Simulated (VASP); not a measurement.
# Zn3Cu (Im-3m) in VASP: further runs

Runs on Zn3Cu. Level: PBE. Tasks: relaxation of cell and atoms, single point.

Program: VASP 6.6.1. These are calculated values, not measurements. Logs are shortened: lines on timing, memory, paths and dates and some standing lists are left out, and cuts for length are marked.

**1. The cell of the first run**

Symmetry: Im-3m, No. 229, cubic system. Conventional cell: a = 4.870 Å, b = 4.870 Å, c = 4.870 Å, α = 90.00°, β = 90.00°, γ = 90.00°. Within 3.2 Å of Zn (site symmetry 4/mmm) lie 4 Zn at 2.44 Å and 2 Cu at 2.44 Å. Within 3.2 Å of Cu (site symmetry m-3m) lie 6 Zn at 2.44 Å.

The cell was built from a structure type or drawn by symmetry, and may not be a known phase.

**2. Relaxation of cell and atoms, PBE**

INCAR

```
SYSTEM = Zn3Cu
PREC     = Accurate       ! precision mode
ENCUT    = 600            ! plane-wave cutoff, eV
EDIFF    = 1E-7           ! SCF threshold, eV
ISMEAR   = 0              ! smearing method
SIGMA    = 0.1            ! smearing width, eV
LREAL    = .False.        ! projectors in reciprocal space
LASPH    = .True.         ! aspherical terms in the spheres
NELM     = 120            ! most SCF steps
ALGO     = Normal         ! electronic algorithm
ISIF     = 3              ! what is computed and relaxed
LWAVE    = .False.        ! write WAVECAR
LCHARG   = .False.        ! write CHGCAR
GGA      = PE             ! functional
IBRION   = 2              ! ionic algorithm
NSW      = 90             ! ionic steps
EDIFFG   = -0.04          ! ionic threshold
GGA_COMPAT= .False.      
NELMIN   = 4
```

KPOINTS

```
Automatic mesh
0
Gamma
  6 6 6
  0 0 0
```

POSCAR

```
Zn3Cu
1.0
   -2.4350835500      2.4350835500      2.4350835500
    2.4350835500     -2.4350835500      2.4350835500
    2.4350835500      2.4350835500     -2.4350835500
Zn Cu
3 1
Direct
    0.0000000000      0.5000000000      0.5000000000
    0.5000000000      0.0000000000      0.5000000000
    0.5000000000      0.5000000000      0.0000000000
    0.0000000000      0.0000000000      0.0000000000
```

Potentials or basis: VASP PAW PBE potentials, release 64 (Zn, Cu).

Started as:

```bash
$ cat potpaw_PBE.64/Zn/POTCAR potpaw_PBE.64/Cu/POTCAR > POTCAR
$ mpirun -np 1 vasp_std > vasp.out
```

OUTCAR:

```text
SYSTEM = Zn3Cu
   PREC = Accurate
   ENCUT = 600
   EDIFF = 1E-7
   ISMEAR = 0
   LREAL = .False.
   LASPH = .True.
   NELM = 120
   ISIF = 3
   GGA = PE
   IBRION = 2
   NSW = 90
   EDIFFG = -0.04
   NELMIN = 4

 ion  position               nearest neighbor table
   1  0.000  0.500  0.500-   2 2.44   3 2.44   4 2.44   4 2.44   3 2.44   2 2.44
   2  0.500  0.000  0.500-   1 2.44   3 2.44   4 2.44   3 2.44   4 2.44   1 2.44
   3  0.500  0.500  0.000-   1 2.44   2 2.44   4 2.44   2 2.44   1 2.44   4 2.44
   4  0.000  0.000  0.000-   1 2.44   2 2.44   3 2.44   1 2.44   2 2.44   3 2.44

  LATTYP: Found a body centered cubic cell.
 ALAT       =     4.8701671000

  Lattice vectors:

 A1 = (  -2.4350835500,   2.4350835500,   2.4350835500)
 A2 = (   2.4350835500,  -2.4350835500,   2.4350835500)
 A3 = (   2.4350835500,   2.4350835500,  -2.4350835500)

Analysis of symmetry for initial positions (statically):
=====================================================================
 Subroutine PRICEL returns:
 Original cell was already a primitive cell.

 Routine SETGRP: Setting up the symmetry group for a
 body centered cubic supercell.

 Subroutine GETGRP returns: Found 48 space group operations
 (whereof 48 operations were pure point group operations)
 out of a pool of 48 trial point group operations.

The static configuration has the point symmetry O_h .

Analysis of symmetry for dynamics (positions and initial velocities):
=====================================================================
 Subroutine PRICEL returns:
 Original cell was already a primitive cell.

 Routine SETGRP: Setting up the symmetry group for a
 body centered cubic supercell.

 Subroutine GETGRP returns: Found 48 space group operations
 (whereof 48 operations were pure point group operations)
 out of a pool of 48 trial point group operations.

The dynamic configuration has the point symmetry O_h .

 Subroutine INISYM returns: Found 48 space group operations
 (whereof 48 operations are pure point group operations),
 and found     1 'primitive' translations

----------------------------------------------------------------------------------------

                                     Primitive cell

  volume of cell :      57.7566

  direct lattice vectors                    reciprocal lattice vectors
    -2.435083550  2.435083550  2.435083550     0.000000000  0.205331764  0.205331764
[... 71 lines left out ...]
 SYSTEM =  Zn3Cu
   PREC   = accura    normal or accurate (medium, high low for compatibility)
   ISTART =      0    job   : 0-new  1-cont  2-samecut
   ICHARG =      2    charge: 1-file 2-atom 10-const
   ISPIN  =      1    spin polarized calculation?
   LNONCOLLINEAR =      F non collinear calculations
   LSORBIT =      F    spin-orbit coupling
   LASPH  =      T    aspherical Exc in radial PAW
   ENCUT  =  600.0 eV  44.10 Ry    6.64 a.u.   8.42  8.42  8.42*2*pi/ulx,y,z
   NELM   =    120;   NELMIN=  4; NELMDL= -5     # of ELM steps
   EDIFF  = 0.1E-06   stopping-criterion for ELM
   LREAL  =      F    real-space projection
   EDIFFG = -.4E-01   stopping-criterion for IOM
   NSW    =     90    number of steps for IOM
   IBRION =      2    ionic relax: 0-MD 1-quasi-New 2-CG
   NFREE  =      1    steps in history (QN), initial steepest desc. (CG)
   ISIF   =      3    stress and relaxation
   ISYM   =      2    0-nonsym 1-usesym 2-fastsym
   POTIM  = 0.5000    time-step for ionic-motion
   TEBEG  =    0.0;   TEEND  =   0.0 temperature during run
   PSTRESS=    0.0 pullay stress
   NELECT =      47.0000    total number of electrons
   NUPDOWN=      -1.0000    fix difference up-down
   EMIN   =  10.00;   EMAX   =-10.00  energy-range for DOS
   EFERMI =   0.00;   METHOD = LEGACY
   ISMEAR =     0;   SIGMA  =   0.10  broadening in eV -4-tet -1-fermi 0-gaus
   EFERMI_NEDOS =   21; number of points for ismear=-14 and -15
   IALGO  =     38    algorithm
   IMIX   =      4    mixing-type and parameters
     AMIX     =   0.40;   BMIX     =  1.00
     AMIX_MAG =   1.60;   BMIX_MAG =  1.00
  volume/ion in A,a.u.               =      14.44        97.44
  Fermi-wavevector in a.u.,A,eV,Ry     =   1.528411  2.888279 31.783771  2.336041
  Thomas-Fermi vector in A             =   2.636174
   LORBIT       =      0    0 simple, 1 ext, 2 COOP (PROOUT), +10 PAW based schemes
   GGA     = PE    functional components
   LHFCALC =     F    Hartree Fock is set to
   AEXX    =    0.0000 exact exchange contribution
   IVDW    =     0    specifies the selected vdW correction
   LEPSILON=     F    determine dielectric tensor
   LRPA    =     F    only Hartree local field effects (RPA)
 conjugate gradient relaxation of ions
 non-spin polarized calculation
 Gauss-broadening in eV      SIGMA  =   0.10
  energy-cutoff  :      600.00
  volume of cell :       57.76
 maximum number of plane-waves:      1961
 NGX is ok and might be reduce to    36
   NGX = 17   NGY = 17   NGZ = 17

--------------------------------------- Ionic step        1  -------------------------------------------

 number of electron      46.9999972 magnetization

 Free energy of the ion-electron system (eV)
  ---------------------------------------------------
  ext. energy  EPLUGINS =         0.00000000
  ---------------------------------------------------
  free energy    TOTEN  =        -5.54620494 eV

  energy without entropy =       -5.54417963  energy(sigma->0) =       -5.54519228

------------------------ aborting loop because EDIFF is reached ----------------------------------------

  FORCE on cell =-STRESS in cart. coord.  units (eV):
  Direction    XX          YY          ZZ          XY          YZ          ZX
  --------------------------------------------------------------------------------------
  -------------------------------------------------------------------------------------
  Total        4.9335990      4.9335990      4.9335990     -0.0000000      0.0000000     -0.0000000
  in kB      136.8588353    136.8588353    136.8588353     -0.0000000      0.0000000     -0.0000000
  external PRESSURE =     136.8588353 kB  Pullay stress =       0.0000000 kB
[... 63 lines left out ...]
--------------------------------------- Ionic step        3  -------------------------------------------

 number of electron      46.9999955 magnetization

 Free energy of the ion-electron system (eV)
  ---------------------------------------------------
  ext. energy  EPLUGINS =         0.00000000
  ---------------------------------------------------
  free energy    TOTEN  =        -5.89717898 eV

  energy without entropy =       -5.89428596  energy(sigma->0) =       -5.89573247

 E-fermi :   2.6251     XC(G=0): -10.9078

 val. band max:        2.4643453512   @ k =   0.3333   0.1667  -0.0000
 cond. band min:       2.7185084531   @ k =  -0.1667   0.1667   0.1667
 fundamental gap:      0.2541631019
 Fermi energy:         2.6251321943

 k-point     1 :       0.0000    0.0000    0.0000
  band No.  band energies     occupation
      1      -6.2638      2.00000
      2      -5.2085      2.00000
      3      -5.2085      2.00000
      4      -5.0628      2.00000
      5      -5.0628      2.00000
      6      -5.0628      2.00000
[... 516 lines left out ...]
  FREE ENERGIE OF THE ION-ELECTRON SYSTEM (eV)
  ---------------------------------------------------
  free  energy   TOTEN  =        -5.8971789837 eV

  energy  without entropy=       -5.8942859582  energy(sigma->0) =       -5.89573247

 reached required accuracy - stopping structural energy minimisation
```

It took 62 s on 1 thread of Intel Xeon 6975P-C (Granite Rapids), shared host; peak memory 0.21 GiB.

Results:

| Item | Value |
| --- | --- |
| Free energy | -5.8972 eV |
| Relaxed volume | 16.81 Å³/atom |
| Relaxed cell | a = 4.437 Å, b = 4.437 Å, c = 4.437 Å, α = 109.47°, β = 109.47°, γ = 109.47° |
| Space group after relaxing (to 0.1 Å) | Im-3m (No. 229) |
| Energy gained by relaxing | 87.7 meV/atom |
| Ionic steps | 3 |
| Pressure after relaxing | 0.1 GPa |
| Band gap on the k mesh | zero (an odd number of electrons rules out a gap without spin polarisation) |

The path:
```tsv
step	energy change (eV)	largest force (eV/Å)	pressure (GPa)	volume (Å³)
1	0.0000	0.0000	13.69	57.76
2	-0.3458	0.0000	-1.18	68.69
3	-0.3510	0.0000	0.06	67.24
```

Final structure:
```yaml
crystal:
  lattice:
    - [-2.56164, 2.56164, 2.56164]
    - [2.56164, -2.56164, 2.56164]
    - [2.56164, 2.56164, -2.56164]
  atoms:
    - { symbol: Zn, position: [0.00000, 0.50000, 0.50000] }
    - { symbol: Zn, position: [0.50000, 0.00000, 0.50000] }
    - { symbol: Zn, position: [0.50000, 0.50000, 0.00000] }
    - { symbol: Cu, position: [0.00000, 0.00000, 0.00000] }
```

Caveat: the volume moved by over 15 % at a fixed basis, so the end points are rough.

**3. Single point, PBE**

This run uses another cell than the first one, of 16.83 Å³/atom.

INCAR

```
SYSTEM = Zn3Cu
PREC = Accurate
ENCUT = 600
EDIFF = 1E-6
ISMEAR = 0
SIGMA = 0.1
LREAL = .FALSE.
LASPH = .TRUE.
NELM = 120
ALGO = Normal
ISIF = 2
LWAVE = .FALSE.
LCHARG = .FALSE.
GGA = PE
NBANDS = 32
GGA_COMPAT = .FALSE.
```

KPOINTS

```
Automatic mesh
0
G
  12 12 12
  0 0 0
```

POSCAR

```
Zn3Cu
1.0
   -2.5624481053      2.5624481053      2.5624481053
    2.5624481053     -2.5624481053      2.5624481053
    2.5624481053      2.5624481053     -2.5624481053
Zn Cu
3 1
Direct
    0.0000000000      0.5000000000      0.5000000000
    0.5000000000      0.0000000000      0.5000000000
    0.5000000000      0.5000000000      0.0000000000
    0.0000000000      0.0000000000      0.0000000000
```

Potentials or basis: VASP PAW PBE potentials, release 64 (Zn, Cu).

Started as:

```bash
$ cat potpaw_PBE.64/Zn/POTCAR potpaw_PBE.64/Cu/POTCAR > POTCAR
$ mpirun -np 1 vasp_std > vasp.out
```

Wall time 74 s (1 thread of Intel Xeon 6975P-C (Granite Rapids), shared host); peak memory 0.31 GiB.

It converged, with:

* Free energy: -5.9222 eV
* Pressure: 0.2 GPa
* Band gap on the k mesh: zero (an odd number of electrons rules out a gap without spin polarisation)

Levels at points of the mesh, in eV from the Fermi level:
| k point | band 22 | band 23 | band 24 | band 25 | band 26 | band 27 |
| --- | --- | --- | --- | --- | --- | --- |
| (0.00, 0.00, 0.00) | 1.57 | 1.57 | 1.57 | 2.35 | 2.35 | 2.35 |
| (0.50, 0.00, 0.00) | -2.58 | -0.29 | 0.61 | 0.87 | 1.07 | 5.66 |
| (0.50, 0.50, 0.50) | -2.55 | -2.55 | -1.56 | -1.19 | -1.19 | 6.47 |

**4. Relaxation of cell and atoms, PBE**

This run uses another cell than the first one, of 16.75 Å³/atom.

INCAR

```
SYSTEM = Zn3Cu
PREC     = Accurate       ! precision mode
ENCUT    = 600            ! plane-wave cutoff, eV
EDIFF    = 1E-7           ! SCF threshold, eV
ISMEAR   = 0              ! smearing method
SIGMA    = 0.1            ! smearing width, eV
LREAL    = .False.        ! projectors in reciprocal space
LASPH    = .True.         ! aspherical terms in the spheres
NELM     = 120            ! most SCF steps
ALGO     = Normal         ! electronic algorithm
ISIF     = 3              ! what is computed and relaxed
LWAVE    = .False.        ! write WAVECAR
LCHARG   = .False.        ! write CHGCAR
GGA      = PE             ! functional
IBRION   = 2              ! ionic algorithm
NSW      = 100            ! ionic steps
EDIFFG   = -0.01          ! ionic threshold
GGA_COMPAT= .False.      
NELMIN   = 4
```

KPOINTS

```
Automatic mesh
0
Gamma
  12 12 12
  0 0 0
```

POSCAR

```
Zn3Cu
1.0
   -2.5585029458      2.5585029458      2.5585029458
    2.5585029458     -2.5585029458      2.5585029458
    2.5585029458      2.5585029458     -2.5585029458
Zn Cu
3 1
Direct
    0.0000000000      0.5000000000      0.5000000000
    0.5000000000      0.0000000000      0.5000000000
    0.5000000000      0.5000000000      0.0000000000
    0.0000000000      0.0000000000      0.0000000000
```

Started as:

```bash
$ cat potpaw_PBE.64/Zn/POTCAR potpaw_PBE.64/Cu/POTCAR > POTCAR
$ mpirun -np 1 vasp_std > vasp.out
```

Run time: 1.9 min. Hardware: 1 thread of Intel Xeon 6975P-C (Granite Rapids), shared host; peak memory 0.3 GiB.

It converged, with:

- Free energy: -5.9223 eV
- Relaxed volume: 16.88 Å³/atom
- Relaxed cell: a = 4.443 Å, b = 4.443 Å, c = 4.443 Å, α = 109.47°, β = 109.47°, γ = 109.47°
- Space group after relaxing (to 0.1 Å): Im-3m (No. 229)
- Energy gained by relaxing: 0.2 meV/atom
- Ionic steps: 2
- Pressure after relaxing: 0.1 GPa
- Band gap on the k mesh: zero (an odd number of electrons rules out a gap without spin polarisation)

Step by step:
| step | energy change (eV) | largest force (eV/Å) | pressure (GPa) | volume (Å³) |
| --- | --- | --- | --- | --- |
| 1 | 0.0000 | 0.0000 | 0.51 | 66.99 |
| 2 | -0.0009 | 0.0000 | 0.07 | 67.51 |

Final structure:
```xyz
4
Lattice="-2.5651 2.5651 2.5651 2.5651 -2.5651 2.5651 2.5651 2.5651 -2.5651" Properties=species:S:1:pos:R:3 pbc="T T T"
Zn    2.5651    0.0000    0.0000
Zn    0.0000    2.5651    0.0000
Zn    0.0000    0.0000    2.5651
Cu    5.1301    0.0000    0.0000
```

Levels at points of the mesh, in eV from the Fermi level:
```
           k point  band 22  band 23  band 24  band 25  band 26  band 27
(0.00, 0.00, 0.00)     1.57     1.57     1.57     2.35     2.35     2.35
(0.50, 0.00, 0.00)    -2.57    -0.30     0.60     0.87     1.07     5.65
(0.50, 0.50, 0.50)    -2.55    -2.55    -1.57    -1.20    -1.20     6.46
```

**5. Summary**

| task | cell | k mesh | gap on the mesh (eV) | pressure (GPa) | relaxed volume (Å³/atom) |
| --- | --- | --- | --- | --- | --- |
| relaxation of cell and atoms | relaxed from a = 4.218 Å, angles 109.5°, 4 atoms | 6 × 6 × 6 | none | 0.1 | 16.81 |
| single point | a = 4.438 Å, angles 109.5°, 4 atoms | 12 × 12 × 12 | none | 0.2 | - |
| relaxation of cell and atoms | relaxed from a = 4.431 Å, angles 109.5°, 4 atoms | 12 × 12 × 12 | none | 0.1 | 16.88 |

Alike in all rows: level PBE; potentials or basis VASP PAW PBE potentials, release 64 (Zn, Cu); no spin polarisation; cutoff (eV) 600; smearing gaussian 0.1 eV.

Caveats: the volume moved by over 15 % at a fixed basis, so the end points are rough (at least some runs).

Total energies depend on the potentials used, so only differences within one code and one set of settings carry meaning.
